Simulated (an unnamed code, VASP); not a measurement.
**PbSe in VASP and in the unnamed code**

POSCAR

```
PbSe
1.0
    0.0000000000      3.1017896314      3.1017896314
    3.1017896314      0.0000000000      3.1017896314
    3.1017896314      3.1017896314      0.0000000000
Pb Se
1 1
Direct
    0.5000000000      0.5000000000      0.5000000000
    0.0000000000      0.0000000000      0.0000000000
```

Contents of INCAR.step1:

```
SYSTEM = PbSe
PREC = Accurate
ENCUT = 520
ISMEAR = 0
SIGMA = 0.05
LREAL = .False.
LASPH = .True.
NELM = 80
NBANDS = 17
GGA = PE
ALGO = Normal
EDIFF = 1E-4
LWAVE = .True.
LCHARG = .False.
```

File INCAR.step2:

```
SYSTEM = PbSe
PREC = Accurate
ENCUT = 520
EDIFF = 1E-7
ISMEAR = 0
SIGMA = 0.05
LREAL = .False.
LASPH = .True.
NELM = 80
ALGO = Normal
ISIF = 2
LWAVE = .False.
LCHARG = .False.
METAGGA = R2SCAN
LMIXTAU = .True.
NBANDS = 17
ISTART = 1
```

The input KPOINTS:

```
Automatic mesh
0
Gamma
  10 10 10
  0 0 0
```

Input for the unnamed code:

```yaml
crystal:
  lattice:
    - [0.0, 3.1017896211, 3.1017896211]
    - [3.1017896211, 0.0, 3.1017896211]
    - [3.1017896211, 3.1017896211, 0.0]
  atoms:
    - { symbol: Pb, position: [0.5, 0.5, 0.5] }
    - { symbol: Se, position: [0.0, 0.0, 0.0] }
basis:
  ecutwfc: 500
  ecutrho_ratio: 4
kpoints:
  mp_grid: { grid: [10, 10, 10] }
hamiltonian:
  xc: r2scan
scf:
  occupations: { method: gaussian, width: 0.05 }
output:
  forces: true
  stress: true
  eigenvalues: true
```

Alike in both runs: task single point; functional r2SCAN; k mesh 10 × 10 × 10; occupations gaussian, width 0.05 eV; no spin polarisation.

|  | VASP | unnamed code |
| --- | --- | --- |
| version | VASP 6.6.1 | unnamed code |
| potentials or method | VASP PAW PBE potentials, release 64 (Pb_d, Se) | scalar-relativistic, plane waves, PAW |
| plane-wave cutoff (eV) | 520 | 500 |
| valence electrons in the cell | 20 | 30 |

```tsv
	VASP	unnamed code	unnamed code less VASP
gap on the k mesh at the Fermi level (eV)	0.71	0.70	-0.006
least direct gap on the mesh (eV)	0.71	0.70	-0.006
pressure (GPa)	-0.6	-0.6	0.00
```

VASP's potentials were made for PBE, not for r2SCAN. VASP's potentials hold 20 valence electrons a cell and the unnamed code's 30, so a difference there can come from the potentials and not from the codes.

Spin-orbit coupling is off throughout.

Time and hardware:

- unnamed code: 4.6 s of wall time on 2 threads of an Arm Neoverse V1, started by `dft run input.yaml --threads 2 --pin off --max-ram 2662MiB --backend cpu --events-out ev --progress --plain --runs-dir out`.

Each time is that of a single run on a host shared with other jobs, which can slow it. A time includes anything else that the run computed. The unnamed code was a development build.
